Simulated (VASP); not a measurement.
# BaTiO3: single point with PBE

BaTiO3:

```xyz
5
Lattice="3.8644 0.0000 0.0000 0.0000 3.8644 0.0000 0.0000 0.0000 3.8644" Properties=species:S:1:pos:R:3 pbc="T T T"
Ba    1.9322    1.9322    1.9322
Ti    0.0000    0.0000    0.0000
O     1.9322    0.0000    0.0000
O     0.0000    1.9322    0.0000
O     0.0000    0.0000    1.9322
```

```yaml
Program: VASP 6.6.1
Task: single point
Functional: PBE
Potentials_or_basis: VASP PAW PBE potentials, release 64 (Ba_sv, Ti_sv, O_h)
Cutoff: 1340 eV
k_mesh: 8 × 8 × 8
Occupations: gaussian, width 0.02 eV
Spin: no spin polarisation
```

* Pressure: 27.5 GPa
* Band gap on the k mesh: 1.95 eV (least direct gap 1.98 eV)

Levels at points of the mesh, in eV from the valence-band top:
| k point | band 17 | band 18 | band 19 | band 20 | band 21 | band 22 | band 23 | band 24 |
| --- | --- | --- | --- | --- | --- | --- | --- | --- |
| (0.00, 0.00, 0.00) | -1.27 | -0.02 | -0.02 | -0.02 | 1.95 | 1.95 | 1.95 | 4.64 |
| (0.50, 0.00, 0.00) | -1.94 | -1.94 | -0.69 | -0.69 | 2.16 | 4.04 | 4.04 | 4.69 |
| (0.50, 0.50, 0.00) | -1.64 | -0.78 | -0.78 | -0.11 | 4.06 | 4.06 | 4.51 | 5.69 |
| (0.50, 0.50, 0.50) | -2.31 | 0.00 | 0.00 | 0.00 | 4.86 | 4.86 | 4.86 | 7.23 |

It took 3.2 min on 1 thread of Intel(R) Xeon(R) Platinum 8259CL CPU @ 2.50GHz (Skylake/Cascade Lake) (shared host), peak memory 0.48 GiB.

Caveat: the cell stands under pressure; spin-orbit coupling is left out, which moves the levels of the heavy elements. A k mesh can miss the band edges.
